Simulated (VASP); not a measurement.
# Ti2H (P6_3/mmc) in VASP: a series of runs

Runs on Ti2H. Level: PBE. Tasks: single point, relaxation of cell and atoms.

Program: VASP 6.6.1. These are calculated values, not measurements. Logs are shortened: lines on timing, memory, paths and dates and some standing lists are left out, and cuts for length are marked.

## 1. The cell of the first run

It takes space group P6_3/mmc (No. 194, hexagonal). Conventional cell: a = 2.938 Å, b = 2.938 Å, c = 9.642 Å, α = 90.00°, β = 90.00°, γ = 120.00°. Within 2.8 Å of Ti (site symmetry 3m) lie 3 H at 2.14 Å and 4 Ti at 2.60 to 2.79 Å. H (site symmetry -6m2) has 6 Ti at 2.14 Å within 2.8 Å.

## 2. Single point, PBE

The input, INCAR:

```
PREC     = Accurate       # precision mode
ENCUT    = 520            # plane-wave cutoff, eV
EDIFF    = 1E-6           # SCF threshold, eV
ISMEAR   = 0              # smearing method
SIGMA    = 0.1            # smearing width, eV
LREAL    = False          # projectors in reciprocal space
LASPH    = True           # aspherical terms in the spheres
NELM     = 80             # most SCF steps
ALGO     = Normal         # electronic algorithm
ISIF     = 2              # what is computed and relaxed
LWAVE    = False          # write WAVECAR
LCHARG   = False          # write CHGCAR
GGA      = PE             # functional
NBANDS   = 34             # bands
```

The input, KPOINTS:

```
Automatic mesh
0
Gamma
  6 6 2
```

The input, POSCAR:

```
Ti2H
1.0
    2.9376280698      0.0000000000      0.0000000000
   -1.4688140349      2.5440605353      0.0000000000
    0.0000000000      0.0000000000      9.6424151533
Ti H
4 2
Direct
    0.3333333333      0.6666666667      0.6150788777
    0.6666666667      0.3333333333      0.1150788777
    0.3333333333      0.6666666667      0.8849211223
    0.6666666667      0.3333333333      0.3849211223
    0.3333333333      0.6666666667      0.2500000000
    0.6666666667      0.3333333333      0.7500000000
```

Potentials or basis: VASP PAW PBE potentials, release 64 (Ti_sv, H).

Launch:

```bash
$ cat potpaw_PBE.64/Ti_sv/POTCAR potpaw_PBE.64/H/POTCAR > POTCAR
$ mpirun -np 1 vasp_std > vasp.out
```

OUTCAR:

```text
PREC = Accurate
   ENCUT = 520
   EDIFF = 1E-6
   ISMEAR = 0
   LREAL = False
   LASPH = True
   NELM = 80
   ISIF = 2
   GGA = PE

 ion  position               nearest neighbor table
   1  0.333  0.667  0.615-   3 2.60   4 2.79   4 2.79   4 2.79
   2  0.667  0.333  0.115-   4 2.60   3 2.79   3 2.79   3 2.79
   3  0.333  0.667  0.885-   1 2.60   2 2.79   2 2.79   2 2.79
   4  0.667  0.333  0.385-   2 2.60   1 2.79   1 2.79   1 2.79
   5  0.333  0.667  0.250-
   6  0.667  0.333  0.750-

  LATTYP: Found a hexagonal cell.
 ALAT       =     2.9376280698
 C/A-ratio  =     3.2823812015

  Lattice vectors:

 A1 = (   2.9376280698,   0.0000000000,   0.0000000000)
 A2 = (  -1.4688140349,   2.5440605353,   0.0000000000)
 A3 = (   0.0000000000,   0.0000000000,   9.6424151533)

Analysis of symmetry for initial positions (statically):
=====================================================================
 Subroutine PRICEL returns:
 Original cell was already a primitive cell.

 Routine SETGRP: Setting up the symmetry group for a
 hexagonal supercell.

 Subroutine GETGRP returns: Found 24 space group operations
 (whereof 12 operations were pure point group operations)
 out of a pool of 24 trial point group operations.

The static configuration has the point symmetry D_3d.
 The point group associated with its full space group is D_6h.

Analysis of symmetry for dynamics (positions and initial velocities):
=====================================================================
 Subroutine PRICEL returns:
 Original cell was already a primitive cell.

 Routine SETGRP: Setting up the symmetry group for a
 hexagonal supercell.

 Subroutine GETGRP returns: Found 24 space group operations
 (whereof 12 operations were pure point group operations)
 out of a pool of 24 trial point group operations.

The dynamic configuration has the point symmetry D_3d.
 The point group associated with its full space group is D_6h.

 Subroutine INISYM returns: Found 24 space group operations
 (whereof 12 operations are pure point group operations),
 and found     1 'primitive' translations

----------------------------------------------------------------------------------------

                                     Primitive cell

  volume of cell :      72.0626

  direct lattice vectors                    reciprocal lattice vectors
     2.937628070  0.000000000  0.000000000     0.340410691  0.196536204  0.000000000
    -1.468814035  2.544060535  0.000000000     0.000000000  0.393072408  0.000000000
     0.000000000  0.000000000  9.642415153     0.000000000  0.000000000  0.103708457

  length of vectors
     2.937628070  2.937628070  9.642415153     0.393072408  0.393072408  0.103708457

  position of ions in fractional coordinates (direct lattice)
     0.333333333  0.666666667  0.615078878
     0.666666667  0.333333333  0.115078878
     0.333333333  0.666666667  0.884921122
     0.666666667  0.333333333  0.384921122
     0.333333333  0.666666667  0.250000000
     0.666666667  0.333333333  0.750000000

  ion indices of the primitive-cell ions
   primitive index   ion index
                 1           1
                 2           2
                 3           3
                 4           4
                 5           5
                 6           6

----------------------------------------------------------------------------------------

 KPOINTS: Automatic mesh

Automatic generation of k-mesh.
 Grid dimensions read from file:
 generate k-points for:    6    6    2

 Generating k-lattice:

  Cartesian coordinates                     Fractional coordinates (reciprocal lattice)
     0.056735115  0.032756034  0.000000000     0.166666667 -0.000000000  0.000000000
     0.000000000  0.065512068  0.000000000     0.000000000  0.166666667  0.000000000
     0.000000000  0.000000000  0.051854229     0.000000000  0.000000000  0.500000000

  Length of vectors
     0.065512068  0.065512068  0.051854229

  Shift w.r.t. Gamma in fractional coordinates (k-lattice)
     0.000000000  0.000000000  0.000000000

 Subroutine IBZKPT returns following result:
 ===========================================

 Found     14 irreducible k-points:

 Following reciprocal coordinates:
            Coordinates               Weight
  0.000000  0.000000  0.000000      1.000000
  0.166667  0.000000  0.000000      6.000000
  0.333333  0.000000  0.000000      6.000000
  0.500000  0.000000  0.000000      3.000000
  0.166667  0.166667  0.000000      6.000000
  0.333333  0.166667  0.000000     12.000000
  0.333333  0.333333  0.000000      2.000000
  0.000000  0.000000  0.500000      1.000000
  0.166667  0.000000  0.500000      6.000000
  0.333333  0.000000  0.500000      6.000000
  0.500000  0.000000  0.500000      3.000000
  0.166667  0.166667  0.500000      6.000000
  0.333333  0.166667  0.500000     12.000000
  0.333333  0.333333  0.500000      2.000000
   k-points           NKPTS =     14   k-points in BZ     NKDIM =     14   number of bands    NBANDS=     34
   number of dos      NEDOS =    301   number of ions     NIONS =      6
   total plane-waves  NPLWV =  41472
   dimension x,y,z NGX =    24 NGY =   24 NGZ =   72
   dimension x,y,z NGXF=    48 NGYF=   48 NGZF=  144
   ions per type =               4   2
   NGX,Y,Z   is equivalent  to a cutoff of  13.58, 13.58, 12.41 a.u.
   NGXF,Y,Z  is equivalent  to a cutoff of  27.16, 27.16, 24.83 a.u.
 SYSTEM =  unknown system
   PREC   = accura    normal or accurate (medium, high low for compatibility)
   ISTART =      0    job   : 0-new  1-cont  2-samecut
   ICHARG =      2    charge: 1-file 2-atom 10-const
   ISPIN  =      1    spin polarized calculation?
   LNONCOLLINEAR =      F non collinear calculations
   LSORBIT =      F    spin-orbit coupling
   LASPH  =      T    aspherical Exc in radial PAW
   ENCUT  =  520.0 eV  38.22 Ry    6.18 a.u.   5.46  5.46 17.93*2*pi/ulx,y,z
   NELM   =     80;   NELMIN=  2; NELMDL= -5     # of ELM steps
   EDIFF  = 0.1E-05   stopping-criterion for ELM
   LREAL  =      F    real-space projection
   EDIFFG = 0.1E-04   stopping-criterion for IOM
   NSW    =      0    number of steps for IOM
   IBRION =     -1    ionic relax: 0-MD 1-quasi-New 2-CG
   NFREE  =      0    steps in history (QN), initial steepest desc. (CG)
   ISIF   =      2    stress and relaxation
   ISYM   =      2    0-nonsym 1-usesym 2-fastsym
   POTIM  = 0.5000    time-step for ionic-motion
   TEBEG  =    0.0;   TEEND  =   0.0 temperature during run
   PSTRESS=    0.0 pullay stress
   NELECT =      50.0000    total number of electrons
   NUPDOWN=      -1.0000    fix difference up-down
   EMIN   =  10.00;   EMAX   =-10.00  energy-range for DOS
   EFERMI =   0.00;   METHOD = LEGACY
   ISMEAR =     0;   SIGMA  =   0.10  broadening in eV -4-tet -1-fermi 0-gaus
   EFERMI_NEDOS =   21; number of points for ismear=-14 and -15
   IALGO  =     38    algorithm
   IMIX   =      4    mixing-type and parameters
     AMIX     =   0.40;   BMIX     =  1.00
     AMIX_MAG =   1.60;   BMIX_MAG =  1.00
  volume/ion in A,a.u.               =      12.01        81.05
  Fermi-wavevector in a.u.,A,eV,Ry     =   1.449311  2.738800 28.579055  2.100501
  Thomas-Fermi vector in A             =   2.567052
   LORBIT       =      0    0 simple, 1 ext, 2 COOP (PROOUT), +10 PAW based schemes
   GGA     = PE    functional components
   LHFCALC =     F    Hartree Fock is set to
   AEXX    =    0.0000 exact exchange contribution
   IVDW    =     0    specifies the selected vdW correction
   LEPSILON=     F    determine dielectric tensor
   LRPA    =     F    only Hartree local field effects (RPA)
 non-spin polarized calculation
 Gauss-broadening in eV      SIGMA  =   0.10
  energy-cutoff  :      520.00
  volume of cell :       72.06
 maximum number of plane-waves:      1992
 NGX is ok and might be reduce to    24
   NGX = 11   NGY = 11   NGZ = 35

 number of electron      49.9999991 magnetization

 Free energy of the ion-electron system (eV)
  ---------------------------------------------------
  ext. energy  EPLUGINS =         0.00000000
  ---------------------------------------------------
  free energy    TOTEN  =       -38.69038306 eV

  energy without entropy =      -38.67336766  energy(sigma->0) =      -38.68187536

 E-fermi :   8.5814     XC(G=0): -11.6255

 val. band max:        8.5574400833   @ k =   0.1667   0.1667   0.0000
 cond. band min:       8.7032337496   @ k =   0.1667   0.0000   0.0000
 fundamental gap:      0.1457936663
 Fermi energy:         8.5813621058

 k-point     1 :       0.0000    0.0000    0.0000
  band No.  band energies     occupation
      1     -48.3413      2.00000
      2     -48.2667      2.00000
      3     -48.2477      2.00000
      4     -48.1715      2.00000
      5     -25.0473      2.00000
      6     -24.6195      2.00000
[... 26 lines left out ...]
     33      10.0792      0.00000
     34      10.0792      0.00000

 k-point     2 :       0.1667    0.0000    0.0000
  band No.  band energies     occupation
      1     -48.3172      2.00000
      2     -48.2433      2.00000
      3     -48.2347      2.00000
      4     -48.1594      2.00000
      5     -25.0041      2.00000
      6     -24.6503      2.00000
[... 26 lines left out ...]
     33       9.9979      0.00000
     34      10.0193      0.00000

 k-point     3 :       0.3333    0.0000    0.0000
  band No.  band energies     occupation
      1     -48.2656      2.00000
      2     -48.2117      2.00000
      3     -48.1931      2.00000
      4     -48.1383      2.00000
      5     -24.9222      2.00000
      6     -24.7852      2.00000
[... 26 lines left out ...]
     33      10.4441      0.00000
     34      11.0800      0.00000

 k-point     4 :       0.5000    0.0000    0.0000
  band No.  band energies     occupation
      1     -48.2351      2.00000
      2     -48.2046      2.00000
      3     -48.1632      2.00000
      4     -48.1322      2.00000
      5     -24.9014      2.00000
      6     -24.8880      2.00000
[... 26 lines left out ...]
     33      11.6691      0.00000
     34      11.7850      0.00000

 k-point     5 :       0.1667    0.1667    0.0000
  band No.  band energies     occupation
      1     -48.2792      2.00000
      2     -48.2168      2.00000
      3     -48.2063      2.00000
      4     -48.1429      2.00000
      5     -24.9389      2.00000
      6     -24.7249      2.00000
[... 251 lines left out ...]
 k-point    12 :       0.1667    0.1667    0.5000
  band No.  band energies     occupation
      1     -48.2596      2.00000
      2     -48.2596      2.00000
      3     -48.1630      2.00000
      4     -48.1630      2.00000
      5     -24.8456      2.00000
      6     -24.8456      2.00000
[... 26 lines left out ...]
     33      10.5514      0.00000
     34      10.5514      0.00000

 k-point    13 :       0.3333    0.1667    0.5000
  band No.  band energies     occupation
      1     -48.2231      2.00000
      2     -48.2231      2.00000
      3     -48.1445      2.00000
      4     -48.1445      2.00000
      5     -24.8291      2.00000
      6     -24.8291      2.00000
[... 26 lines left out ...]
     33      11.0256      0.00000
     34      11.0256      0.00000

 k-point    14 :       0.3333    0.3333    0.5000
  band No.  band energies     occupation
      1     -48.2105      2.00000
      2     -48.2105      2.00000
      3     -48.1388      2.00000
      4     -48.1388      2.00000
      5     -24.8034      2.00000
      6     -24.8034      2.00000
[... 26 lines left out ...]
     33      10.9123      0.00000
     34      10.9123      0.00000

------------------------ aborting loop because EDIFF is reached ----------------------------------------

  FORCE on cell =-STRESS in cart. coord.  units (eV):
  Direction    XX          YY          ZZ          XY          YZ          ZX
  --------------------------------------------------------------------------------------
  -------------------------------------------------------------------------------------
  Total       -0.0634410     -0.0634410     -0.0826878     -0.0000000      0.0000000     -0.0000000
  in kB       -1.4104914     -1.4104914     -1.8384077     -0.0000000      0.0000000     -0.0000000
  external PRESSURE =      -1.5531302 kB  Pullay stress =       0.0000000 kB

 VOLUME and BASIS-vectors are now :
 -----------------------------------------------------------------------------
  energy-cutoff  :      520.00
  volume of cell :       72.06
      direct lattice vectors                 reciprocal lattice vectors
     2.937628070  0.000000000  0.000000000     0.340410691  0.196536204  0.000000000
    -1.468814035  2.544060535  0.000000000     0.000000000  0.393072408  0.000000000
     0.000000000  0.000000000  9.642415153     0.000000000  0.000000000  0.103708457

 POSITION                                       TOTAL-FORCE (eV/Angst)
 -----------------------------------------------------------------------------------
     -0.00000      1.69604      5.93085        -0.000000      0.000000     -0.015322
      1.46881      0.84802      1.10964         0.000000     -0.000000     -0.015322
     -0.00000      1.69604      8.53278        -0.000000      0.000000      0.015322
      1.46881      0.84802      3.71157         0.000000      0.000000      0.015322
     -0.00000      1.69604      2.41060         0.000000     -0.000000      0.000000
      1.46881      0.84802      7.23181         0.000000      0.000000      0.000000
 -----------------------------------------------------------------------------------
    total drift:                               -0.000000      0.000000     -0.000000

  FREE ENERGIE OF THE ION-ELECTRON SYSTEM (eV)
  ---------------------------------------------------
  free  energy   TOTEN  =       -38.6903830601 eV

  energy  without entropy=      -38.6733676590  energy(sigma->0) =      -38.68187536
```

Run time: 66 s. Hardware: 1 thread of AMD EPYC 7R43 (Zen 3), shared host; peak memory 0.15 GiB.

What came out:

```
Free energy            : -38.6904 eV
Pressure               : -0.2 GPa
Largest force          : 0.015 eV/Å
Band gap on the k mesh : zero (band 25 reaches 9.08 eV, above the bottom of band 26 at 7.81 eV)
```

Forces on the atoms (eV/Å):
```
Ti   0.000  0.000 -0.015
Ti   0.000  0.000 -0.015
Ti   0.000  0.000  0.015
Ti   0.000  0.000  0.015
H    0.000  0.000  0.000
H    0.000  0.000  0.000
```

Caveat: the k points lie up to 0.41 Å⁻¹ apart.

## 3. Relaxation of cell and atoms, PBE

This run uses another cell than the first one, of 12.23 Å³/atom, 1.018 times its volume.

The input, INCAR:

```
SYSTEM = Ti2H
PREC = Accurate ; ENCUT = 600
EDIFF = 1E-6 ; ISMEAR = 0
SIGMA = 0.1 ; LREAL = .FALSE.
LASPH = .TRUE. ; NELM = 100
ALGO = Normal ; ISIF = 3
LWAVE = .FALSE. ; LCHARG = .FALSE.
GGA = PE ; IBRION = 2
NSW = 90 ; EDIFFG = -0.04
```

The input, KPOINTS:

```
regular mesh
0
G
  6 6 2
  0 0 0
```

The input, POSCAR:

```
Ti2H
1.0
    2.7929657716      0.0000000000      0.0000000000
   -1.3964828858      2.4187793101      0.0000000000
    0.0000000000      0.0000000000     10.8634915414
Ti H
4 2
Direct
    0.3333333333      0.6666666667      0.6275000000
    0.6666666667      0.3333333333      0.1275000000
    0.3333333333      0.6666666667      0.8725000000
    0.6666666667      0.3333333333      0.3725000000
    0.3333333333      0.6666666667      0.2500000000
    0.6666666667      0.3333333333      0.7500000000
```

Potentials or basis: VASP PAW PBE potentials, release 64 (Ti_sv, H).

Launch:

```bash
$ cat potpaw_PBE.64/Ti_sv/POTCAR potpaw_PBE.64/H/POTCAR > POTCAR
$ mpirun -np 1 vasp_std > vasp.out
```

It took 7.1 min on 1 thread of AMD EPYC 7R43 (Zen 3), shared host; peak memory 0.19 GiB.

It converged, with:

```yaml
Free_energy: -38.6905 eV
Relaxed_volume: 11.99 Å³/atom
Relaxed_cell: a = 2.937 Å, b = 2.937 Å, c = 9.627 Å, α = 90.00°, β = 90.00°, γ = 120.00°
Space_group_after_relaxing_to_0.05_Å: P6_3/mmc (No. 194)
Energy_gained_by_relaxing: 136.1 meV/atom
Ionic_steps: 8
Pressure_after_relaxing: 0.1 GPa
Largest_force_after_relaxing: 0.014 eV/Å
Band_gap_on_the_k_mesh: zero (band 25 reaches 9.09 eV, above the bottom of band 26 at 7.83 eV)
```

Forces in eV/Å, atoms in the order of the input:
```
Ti   0.000  0.000  0.014
Ti   0.000  0.000  0.014
Ti   0.000  0.000 -0.014
Ti   0.000  0.000 -0.014
H    0.000  0.000  0.000
H    0.000  0.000  0.000
```

Stress tensor (GPa, compression positive):
```
0.02 0.00 0.00
0.00 0.02 0.00
0.00 0.00 0.32
```

Step by step:
```tsv
step	energy change (eV)	largest force (eV/Å)	pressure (GPa)	volume (Å³)
1	0.0000	1.3587	1.37	73.39
2	-0.4382	0.6026	-2.31	74.44
3	-0.6593	0.1206	-4.80	75.60
4	-0.6705	0.4519	-5.01	75.94
5	-0.6728	0.2960	-4.99	75.79
6	-0.7274	0.8395	2.97	70.79
7	-0.7702	0.6077	-0.43	72.69
8	-0.8166	0.0138	0.12	71.92
```

Final structure:
```
Ti H
1.0
     2.93709    0.00000    0.00000
    -1.46855    2.54360    0.00000
     0.00000    0.00000    9.62666
Ti H
4 2
Cartesian
  0.0000 1.6957 5.9200
  1.4685 0.8479 1.1067
  0.0000 1.6957 8.5199
  1.4685 0.8479 3.7066
  0.0000 1.6957 2.4067
  1.4685 0.8479 7.2200
```

Levels at points of the mesh, in eV from the Fermi level:
```csv
k point,band 21,band 22,band 23,band 24,band 25,band 26,band 27,band 28
"(0.00, 0.00, 0.00)",-1.89,-1.80,-0.17,0.36,0.36,0.54,0.54,0.78
"(0.50, 0.00, 0.00)",-2.01,-1.65,-1.44,-1.06,-0.07,-0.06,0.22,0.96
"(0.00, 0.00, 0.50)",-1.65,-1.65,0.49,0.49,0.49,0.49,0.79,0.79
"(0.50, 0.00, 0.50)",-1.88,-1.88,-1.38,-1.38,0.29,0.29,0.57,0.57
```

Caveat: the k points lie up to 0.41 Å⁻¹ apart in the final cell.
